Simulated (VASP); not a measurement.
# Be3ZnO (Pm-3m) in VASP: a series of runs

The runs below take Be3ZnO through single point, with PBE.

Program: VASP 6.6.1. These are calculated values, not measurements. Logs are shortened: lines on timing, memory, paths and dates and some standing lists are left out, and cuts for length are marked.

### 1 The cell of the first run

The structure is cubic, space group Pm-3m (No. 221). Conventional cell: a = 3.578 Å, b = 3.578 Å, c = 3.578 Å, α = 90.00°, β = 90.00°, γ = 90.00°. Be (site symmetry 4/mmm) has 2 O at 1.79 Å within 2.4 Å. Within 3.3 Å of Zn (site symmetry m-3m) lie 12 Be at 2.53 Å and 8 O at 3.10 Å. Within 2.4 Å of O (site symmetry m-3m) lie 6 Be at 1.79 Å.

The cell was generated, and may not be a known phase.

### 2 Single point, PBE

INCAR reads:

```
SYSTEM = Be3ZnO
PREC     = Accurate       ! precision mode
ENCUT    = 600            ! plane-wave cutoff, eV
EDIFF    = 1E-6           ! SCF threshold, eV
ISMEAR   = 0              ! smearing method
SIGMA    = 0.1            ! smearing width, eV
LREAL    = .False.        ! projectors in reciprocal space
LASPH    = .True.         ! aspherical terms in the spheres
NELM     = 120            ! most SCF steps
ALGO     = Normal         ! electronic algorithm
ISIF     = 2              ! what is computed and relaxed
LWAVE    = .False.        ! write WAVECAR
LCHARG   = .True.         ! write CHGCAR
GGA      = PE             ! functional
LELF     = .True.         ! ELF
LVHAR    = .True.       
NBANDS   = 20             ! bands
GGA_COMPAT= .False.
```

KPOINTS reads:

```
regular mesh
0
Gamma
  10 10 10
  0 0 0
```

POSCAR reads:

```
Be3ZnO
1.0
    3.5779347355      0.0000000000      0.0000000000
    0.0000000000      3.5779347355      0.0000000000
    0.0000000000      0.0000000000      3.5779347355
Be Zn O
3 1 1
Direct
    0.0000000000      0.5000000000      0.5000000000
    0.5000000000      0.5000000000      0.0000000000
    0.5000000000      0.0000000000      0.5000000000
    0.0000000000      0.0000000000      0.0000000000
    0.5000000000      0.5000000000      0.5000000000
```

Potentials or basis: VASP PAW PBE potentials, release 64 (Be, Zn, O).

The run is started by

```bash
> cat potpaw_PBE.64/Be/POTCAR potpaw_PBE.64/Zn/POTCAR potpaw_PBE.64/O/POTCAR > POTCAR
> mpirun -np 1 vasp_std > vasp.out
```

OUTCAR:

```text
SYSTEM = Be3ZnO
   PREC = Accurate
   ENCUT = 600
   EDIFF = 1E-6
   ISMEAR = 0
   LREAL = .False.
   LASPH = .True.
   NELM = 120
   ISIF = 2
   GGA = PE

 ion  position               nearest neighbor table
   1  0.000  0.500  0.500-   5 1.79   5 1.79   4 2.53   4 2.53   4 2.53   4 2.53
   2  0.500  0.500  0.000-   5 1.79   5 1.79   4 2.53   4 2.53   4 2.53   4 2.53
   3  0.500  0.000  0.500-   5 1.79   5 1.79   4 2.53   4 2.53   4 2.53   4 2.53
   4  0.000  0.000  0.000-   1 2.53   2 2.53   3 2.53   1 2.53   3 2.53   1 2.53   2 2.53   1 2.53
                             2 2.53   3 2.53   3 2.53   2 2.53
   5  0.500  0.500  0.500-   1 1.79   2 1.79   3 1.79   2 1.79   3 1.79   1 1.79

  LATTYP: Found a simple cubic cell.
 ALAT       =     3.5779347355

  Lattice vectors:

 A1 = (   3.5779347355,   0.0000000000,   0.0000000000)
 A2 = (   0.0000000000,   3.5779347355,   0.0000000000)
 A3 = (   0.0000000000,   0.0000000000,   3.5779347355)

Analysis of symmetry for initial positions (statically):
=====================================================================
 Subroutine PRICEL returns:
 Original cell was already a primitive cell.

 Routine SETGRP: Setting up the symmetry group for a
 simple cubic supercell.

 Subroutine GETGRP returns: Found 48 space group operations
 (whereof 48 operations were pure point group operations)
 out of a pool of 48 trial point group operations.

The static configuration has the point symmetry O_h .

Analysis of symmetry for dynamics (positions and initial velocities):
=====================================================================
 Subroutine PRICEL returns:
 Original cell was already a primitive cell.

 Routine SETGRP: Setting up the symmetry group for a
 simple cubic supercell.

 Subroutine GETGRP returns: Found 48 space group operations
 (whereof 48 operations were pure point group operations)
 out of a pool of 48 trial point group operations.

The dynamic configuration has the point symmetry O_h .

 Subroutine INISYM returns: Found 48 space group operations
 (whereof 48 operations are pure point group operations),
 and found     1 'primitive' translations

----------------------------------------------------------------------------------------

                                     Primitive cell

  volume of cell :      45.8034

  direct lattice vectors                    reciprocal lattice vectors
     3.577934735  0.000000000  0.000000000     0.279490844  0.000000000  0.000000000
     0.000000000  3.577934735  0.000000000     0.000000000  0.279490844  0.000000000
     0.000000000  0.000000000  3.577934735     0.000000000  0.000000000  0.279490844

  length of vectors
     3.577934735  3.577934735  3.577934735     0.279490844  0.279490844  0.279490844

  position of ions in fractional coordinates (direct lattice)
     0.000000000  0.500000000  0.500000000
     0.500000000  0.500000000  0.000000000
     0.500000000  0.000000000  0.500000000
     0.000000000  0.000000000  0.000000000
     0.500000000  0.500000000  0.500000000

  ion indices of the primitive-cell ions
   primitive index   ion index
                 1           1
                 2           2
                 3           3
                 4           4
                 5           5

----------------------------------------------------------------------------------------

 KPOINTS: regular mesh

Automatic generation of k-mesh.
 Grid dimensions read from file:
 generate k-points for:   10   10   10

 Generating k-lattice:

  Cartesian coordinates                     Fractional coordinates (reciprocal lattice)
     0.027949084  0.000000000  0.000000000     0.100000000  0.000000000  0.000000000
     0.000000000  0.027949084  0.000000000     0.000000000  0.100000000  0.000000000
     0.000000000  0.000000000  0.027949084     0.000000000  0.000000000  0.100000000

  Length of vectors
     0.027949084  0.027949084  0.027949084

  Shift w.r.t. Gamma in fractional coordinates (k-lattice)
     0.000000000  0.000000000  0.000000000

 Subroutine IBZKPT returns following result:
 ===========================================

 Found     56 irreducible k-points:

 Following reciprocal coordinates:
            Coordinates               Weight
  0.000000  0.000000  0.000000      1.000000
  0.100000  0.000000  0.000000      6.000000
  0.200000  0.000000  0.000000      6.000000
  0.300000  0.000000  0.000000      6.000000
  0.400000  0.000000  0.000000      6.000000
  0.500000  0.000000  0.000000      3.000000
[... 16 lines left out ...]
  0.200000  0.100000  0.100000     24.000000
  0.300000  0.100000  0.100000     24.000000
 [... further k-points ...]
   k-points           NKPTS =     56   k-points in BZ     NKDIM =     56   number of bands    NBANDS=     20
   number of dos      NEDOS =    301   number of ions     NIONS =      5
   total plane-waves  NPLWV =  27000
   dimension x,y,z NGX =    30 NGY =   30 NGZ =   30
   dimension x,y,z NGXF=    60 NGYF=   60 NGZF=   60
   ions per type =               3   1   1
   NGX,Y,Z   is equivalent  to a cutoff of  13.94, 13.94, 13.94 a.u.
   NGXF,Y,Z  is equivalent  to a cutoff of  27.88, 27.88, 27.88 a.u.
 SYSTEM =  Be3ZnO
   PREC   = accura    normal or accurate (medium, high low for compatibility)
   ISTART =      0    job   : 0-new  1-cont  2-samecut
   ICHARG =      2    charge: 1-file 2-atom 10-const
   ISPIN  =      1    spin polarized calculation?
   LNONCOLLINEAR =      F non collinear calculations
   LSORBIT =      F    spin-orbit coupling
   LASPH  =      T    aspherical Exc in radial PAW
   ENCUT  =  600.0 eV  44.10 Ry    6.64 a.u.   7.15  7.15  7.15*2*pi/ulx,y,z
   NELM   =    120;   NELMIN=  2; NELMDL= -5     # of ELM steps
   EDIFF  = 0.1E-05   stopping-criterion for ELM
   LREAL  =      F    real-space projection
   EDIFFG = 0.1E-04   stopping-criterion for IOM
   NSW    =      0    number of steps for IOM
   IBRION =     -1    ionic relax: 0-MD 1-quasi-New 2-CG
   NFREE  =      0    steps in history (QN), initial steepest desc. (CG)
   ISIF   =      2    stress and relaxation
   ISYM   =      2    0-nonsym 1-usesym 2-fastsym
   POTIM  = 0.5000    time-step for ionic-motion
   TEBEG  =    0.0;   TEEND  =   0.0 temperature during run
   PSTRESS=    0.0 pullay stress
   NELECT =      24.0000    total number of electrons
   NUPDOWN=      -1.0000    fix difference up-down
   EMIN   =  10.00;   EMAX   =-10.00  energy-range for DOS
   EFERMI =   0.00;   METHOD = LEGACY
   ISMEAR =     0;   SIGMA  =   0.10  broadening in eV -4-tet -1-fermi 0-gaus
   EFERMI_NEDOS =   21; number of points for ismear=-14 and -15
   IALGO  =     38    algorithm
   IMIX   =      4    mixing-type and parameters
     AMIX     =   0.40;   BMIX     =  1.00
     AMIX_MAG =   1.60;   BMIX_MAG =  1.00
  volume/ion in A,a.u.               =       9.16        61.82
  Fermi-wavevector in a.u.,A,eV,Ry     =   1.319814  2.494087 23.700122  1.741910
  Thomas-Fermi vector in A             =   2.449685
   LORBIT       =      0    0 simple, 1 ext, 2 COOP (PROOUT), +10 PAW based schemes
   GGA     = PE    functional components
   LHFCALC =     F    Hartree Fock is set to
   AEXX    =    0.0000 exact exchange contribution
   IVDW    =     0    specifies the selected vdW correction
   LEPSILON=     F    determine dielectric tensor
   LRPA    =     F    only Hartree local field effects (RPA)
 non-spin polarized calculation
 Gauss-broadening in eV      SIGMA  =   0.10
  energy-cutoff  :      600.00
  volume of cell :       45.80
 maximum number of plane-waves:      1568
 NGX is ok and might be reduce to    30

 number of electron      23.9999996 magnetization

 Free energy of the ion-electron system (eV)
  ---------------------------------------------------
  ext. energy  EPLUGINS =         0.00000000
  ---------------------------------------------------
  free energy    TOTEN  =       -18.98687430 eV

  energy without entropy =      -18.98022674  energy(sigma->0) =      -18.98355052

 E-fermi :   6.6964     XC(G=0): -11.1713

 val. band max:        6.6558703360   @ k =   0.3000   0.1000   0.0000
 cond. band min:       6.6974612061   @ k =   0.5000   0.4000   0.3000
 fundamental gap:      0.0415908701
 Fermi energy:         6.6964400967

 k-point     1 :       0.0000    0.0000    0.0000
  band No.  band energies     occupation
      1     -15.7643      2.00000
      2      -2.4095      2.00000
      3      -2.4095      2.00000
      4      -2.4095      2.00000
      5      -2.0395      2.00000
      6      -1.6101      2.00000
[... 12 lines left out ...]
     19      15.6361      0.00000
     20      17.8176      0.00000

 k-point     2 :       0.1000    0.0000    0.0000
  band No.  band energies     occupation
      1     -15.7611      2.00000
      2      -2.9409      2.00000
      3      -2.4086      2.00000
      4      -2.4086      2.00000
      5      -1.6102      2.00000
      6      -1.6100      2.00000
[... 12 lines left out ...]
     19      15.8369      0.00000
     20      17.9081      0.00000

 k-point     3 :       0.2000    0.0000    0.0000
  band No.  band energies     occupation
      1     -15.7528      2.00000
      2      -3.5082      2.00000
      3      -2.4080      2.00000
      4      -2.4080      2.00000
      5      -1.6096      2.00000
      6      -1.5000      2.00000
[... 12 lines left out ...]
     19      16.3664      0.00000
     20      18.1833      0.00000

 k-point     4 :       0.3000    0.0000    0.0000
  band No.  band energies     occupation
      1     -15.7424      2.00000
      2      -3.9388      2.00000
      3      -2.4100      2.00000
      4      -2.4100      2.00000
      5      -1.6091      2.00000
      6      -1.3773      2.00000
[... 12 lines left out ...]
     19      16.8883      0.00000
     20      17.9839      0.00000

 k-point     5 :       0.4000    0.0000    0.0000
  band No.  band energies     occupation
      1     -15.7340      2.00000
      2      -4.2062      2.00000
      3      -2.4133      2.00000
      4      -2.4133      2.00000
      5      -1.6087      2.00000
      6      -1.3573      2.00000
[... 12 lines left out ...]
     19      16.1095      0.00000
     20      18.0276      0.00000

 k-point     6 :       0.5000    0.0000    0.0000
  band No.  band energies     occupation
      1     -15.7307      2.00000
      2      -4.2968      2.00000
      3      -2.4150      2.00000
      4      -2.4150      2.00000
      5      -1.6085      2.00000
      6      -1.3562      2.00000
[... 12 lines left out ...]
     19      15.1555      0.00000
     20      17.9738      0.00000

 k-point     7 :       0.1000    0.1000    0.0000
  band No.  band energies     occupation
      1     -15.7583      2.00000
      2      -3.1176      2.00000
      3      -2.4970      2.00000
      4      -2.4032      2.00000
      5      -1.5979      2.00000
      6      -1.5302      2.00000
[... 12 lines left out ...]
     19      15.9862      0.00000
     20      17.5919      0.00000
[... 277 lines left out ...]
 k-point    20 :       0.5000    0.4000    0.0000
  band No.  band energies     occupation
      1     -15.7313      2.00000
      2      -3.1707      2.00000
      3      -2.9007      2.00000
      4      -1.8985      2.00000
      5      -1.6667      2.00000
      6      -1.5621      2.00000
[... 12 lines left out ...]
     19      14.3244      0.00000
     20      15.2981      0.00000

 k-point    21 :       0.5000    0.5000    0.0000
  band No.  band energies     occupation
      1     -15.7313      2.00000
      2      -2.9515      2.00000
      3      -2.9515      2.00000
      4      -1.7752      2.00000
      5      -1.7461      2.00000
      6      -1.5878      2.00000
[... 12 lines left out ...]
     19      14.4932      0.00000
     20      14.8836      0.00000

 k-point    22 :       0.1000    0.1000    0.1000
  band No.  band energies     occupation
      1     -15.7556      2.00000
      2      -3.2229      2.00000
      3      -2.4896      2.00000
      4      -2.4896      2.00000
      5      -1.5448      2.00000
      6      -1.5448      2.00000
[... 12 lines left out ...]
     19      16.0632      0.00000
     20      17.0268      0.00000

 k-point    23 :       0.2000    0.1000    0.1000
  band No.  band energies     occupation
      1     -15.7489      2.00000
      2      -3.5157      2.00000
      3      -2.5246      2.00000
      4      -2.4725      2.00000
      5      -1.5666      2.00000
      6      -1.4651      2.00000
[... 12 lines left out ...]
     19      16.0945      0.00000
     20      16.7229      0.00000

 k-point    24 :       0.3000    0.1000    0.1000
  band No.  band energies     occupation
      1     -15.7404      2.00000
      2      -3.8321      2.00000
      3      -2.4772      2.00000
      4      -2.4557      2.00000
      5      -1.5803      2.00000
      6      -1.4182      2.00000
[... 12 lines left out ...]
     19      15.5046      0.00000
     20      17.2936      0.00000

 [... further k-points ...]
[... 5 lines left out ...]
  --------------------------------------------------------------------------------------
  -------------------------------------------------------------------------------------
  Total        0.0195880      0.0195880      0.0195880      0.0000000      0.0000000      0.0000000
  in kB        0.6851765      0.6851765      0.6851765      0.0000000      0.0000000      0.0000000
  external PRESSURE =       0.6851765 kB  Pullay stress =       0.0000000 kB

 VOLUME and BASIS-vectors are now :
 -----------------------------------------------------------------------------
  energy-cutoff  :      600.00
  volume of cell :       45.80
      direct lattice vectors                 reciprocal lattice vectors
     3.577934735  0.000000000  0.000000000     0.279490844  0.000000000  0.000000000
     0.000000000  3.577934735  0.000000000     0.000000000  0.279490844  0.000000000
     0.000000000  0.000000000  3.577934735     0.000000000  0.000000000  0.279490844

 POSITION                                       TOTAL-FORCE (eV/Angst)
 -----------------------------------------------------------------------------------
      0.00000      1.78897      1.78897         0.000000      0.000000      0.000000
      1.78897      1.78897      0.00000         0.000000      0.000000      0.000000
      1.78897      0.00000      1.78897         0.000000      0.000000      0.000000
      0.00000      0.00000      0.00000         0.000000      0.000000      0.000000
      1.78897      1.78897      1.78897         0.000000      0.000000      0.000000
 -----------------------------------------------------------------------------------
    total drift:                                0.000000      0.000000      0.000000

  FREE ENERGIE OF THE ION-ELECTRON SYSTEM (eV)
  ---------------------------------------------------
  free  energy   TOTEN  =       -18.9868743013 eV

  energy  without entropy=      -18.9802267407  energy(sigma->0) =      -18.98355052
```

Run time: 71 s. Hardware: 1 thread of Intel Xeon 8481C, shared host; peak memory 0.21 GiB.

What came out:

```yaml
Free_energy: -18.9869 eV
Pressure: 0.1 GPa
Band_gap_on_the_k_mesh: zero (bands 12 and 13 overlap by 3.40 eV)
```

### 3 Single point, PBE, collinear spin, ferromagnetic start

This run uses another cell than the first one, of 8.67 Å³/atom.

INCAR reads:

```
SYSTEM = Be3ZnO
PREC = Accurate
ENCUT = 600
EDIFF = 1E-6
ISMEAR = 0
SIGMA = 0.1
LREAL = .FALSE.
LASPH = .TRUE.
NELM = 200
ALGO = Normal
ISIF = 2
LWAVE = .FALSE.
LCHARG = .FALSE.
ISPIN = 2
MAGMOM = 0 0 0 0 1
LORBIT = 11
GGA = PE
NBANDS = 24
GGA_COMPAT = .FALSE.
```

KPOINTS reads:

```
Automatic mesh
0
G
  6 6 6
  0 0 0
```

Changes to POSCAR since step 2:

```diff
@@ -2,5 +2,5 @@
 1.0
-    3.5779347355      0.0000000000      0.0000000000
-    0.0000000000      3.5779347355      0.0000000000
-    0.0000000000      0.0000000000      3.5779347355
+    3.5128989800      0.0000000000      0.0000000000
+    0.0000000000      3.5128989800      0.0000000000
+    0.0000000000      0.0000000000      3.5128989800
 Be Zn O
```

Potentials or basis: VASP PAW PBE potentials, release 64 (Be, Zn, O).

The run is started by

```bash
> cat potpaw_PBE.64/Be/POTCAR potpaw_PBE.64/Zn/POTCAR potpaw_PBE.64/O/POTCAR > POTCAR
> mpirun -np 1 vasp_std > vasp.out
```

It took 49 s on 1 thread of Intel Xeon 8481C, shared host; peak memory 0.2 GiB.

Results (log left out):

```yaml
Free_energy: -18.9686 eV
Pressure: 7.8 GPa
Band_gap_on_the_k_mesh: zero (filled and empty bands overlap)
Net_moment: 0.00 μB per cell
Valence_electrons_inside_the_program's_atomic_spheres: Be 0.96; Zn 11.03; O 5.17
```

Levels at points of the mesh, in eV from the Fermi level:
Spin up:
| k point | band 9 | band 10 | band 11 | band 12 | band 13 | band 14 | band 15 | band 16 |
| --- | --- | --- | --- | --- | --- | --- | --- | --- |
| (0.00, 0.00, 0.00) | -8.37 | -8.37 | 0.98 | 0.98 | 0.98 | 2.00 | 2.00 | 5.94 |
| (0.50, 0.00, 0.00) | -8.05 | -4.99 | -4.37 | 0.23 | 0.23 | 2.36 | 4.56 | 4.56 |
| (0.50, 0.50, 0.00) | -8.23 | -6.56 | -2.01 | -2.01 | 1.01 | 2.71 | 2.71 | 5.19 |
| (0.50, 0.50, 0.50) | -7.78 | -5.10 | -5.10 | -5.10 | -2.48 | 4.29 | 4.29 | 4.29 |
Spin down:
| k point | band 9 | band 10 | band 11 | band 12 | band 13 | band 14 | band 15 | band 16 |
| --- | --- | --- | --- | --- | --- | --- | --- | --- |
| (0.00, 0.00, 0.00) | -8.37 | -8.37 | 0.98 | 0.98 | 0.98 | 2.00 | 2.00 | 5.94 |
| (0.50, 0.00, 0.00) | -8.05 | -4.99 | -4.37 | 0.23 | 0.23 | 2.36 | 4.56 | 4.56 |
| (0.50, 0.50, 0.00) | -8.23 | -6.56 | -2.01 | -2.01 | 1.01 | 2.71 | 2.71 | 5.19 |
| (0.50, 0.50, 0.50) | -7.78 | -5.10 | -5.10 | -5.10 | -2.48 | 4.29 | 4.29 | 4.29 |

Caveat: the cell stands under pressure.

### 4 Single point, PBE

This run uses another cell than the first one, of 8.67 Å³/atom.

INCAR reads:

```
SYSTEM = Be3ZnO
ALGO = Normal
EDIFF = 1E-6
ENCUT = 600
GGA = PE
GGA_COMPAT = .False.
ISIF = 2
ISMEAR = 0
LASPH = .True.
LCHARG = .False.
LREAL = .False.
LWAVE = .False.
NBANDS = 20
NELM = 120
PREC = Accurate
SIGMA = 0.1
```

KPOINTS reads:

```
k-points
0
Gamma
  6 6 6
  0 0 0
```

POSCAR is that of step 3.

The run is started by

```bash
> cat potpaw_PBE.64/Be/POTCAR potpaw_PBE.64/Zn/POTCAR potpaw_PBE.64/O/POTCAR > POTCAR
> mpirun -np 1 vasp_std > vasp.out
```

Wall time 19 s (1 thread of Intel Xeon Platinum 8259CL at 2.50GHz (Skylake/Cascade Lake), shared host); peak memory 0.16 GiB.

It converged, with:

```yaml
Free_energy: -18.9686 eV
Pressure: 7.8 GPa
Band_gap_on_the_k_mesh: zero (bands 12 and 13 overlap by 3.45 eV)
```

Levels at points of the mesh, in eV from the Fermi level:
```
           k point  band 8  band 9  band 10  band 11  band 12  band 13  band 14  band 15  band 16  band 17
(0.00, 0.00, 0.00)   -8.37   -8.37    -8.37     0.98     0.98     0.98     2.00     2.00     5.94     5.94
(0.50, 0.00, 0.00)   -8.05   -8.05    -4.99    -4.37     0.23     0.23     2.36     4.56     4.56     4.64
(0.50, 0.50, 0.00)   -8.52   -8.23    -6.56    -2.01    -2.01     1.01     2.71     2.71     5.19     6.33
(0.50, 0.50, 0.50)   -7.78   -7.78    -5.10    -5.10    -5.10    -2.48     4.29     4.29     4.29     5.72
```

Caveat: the cell stands under pressure.

### 5 The runs side by side

| spin | cell | k mesh | gap on the mesh (eV) | pressure (GPa) |
| --- | --- | --- | --- | --- |
| off | a = 3.578 Å, 5 atoms | 10 × 10 × 10 | none | 0.1 |
| collinear, ferromagnetic start | a = 3.513 Å, 5 atoms | 6 × 6 × 6 | none | 7.8 |
| off | a = 3.513 Å, 5 atoms | 6 × 6 × 6 | none | 7.8 |

Alike in all rows: task single point; level PBE; potentials or basis VASP PAW PBE potentials, release 64 (Be, Zn, O); cutoff (eV) 600; smearing gaussian 0.1 eV.

Caveats: the cell stands under pressure (at least some runs).

Absolute energies hang on the potentials; compare differences alone.

The gap in the log of VASP goes by the Fermi energy; the results here count the filled bands.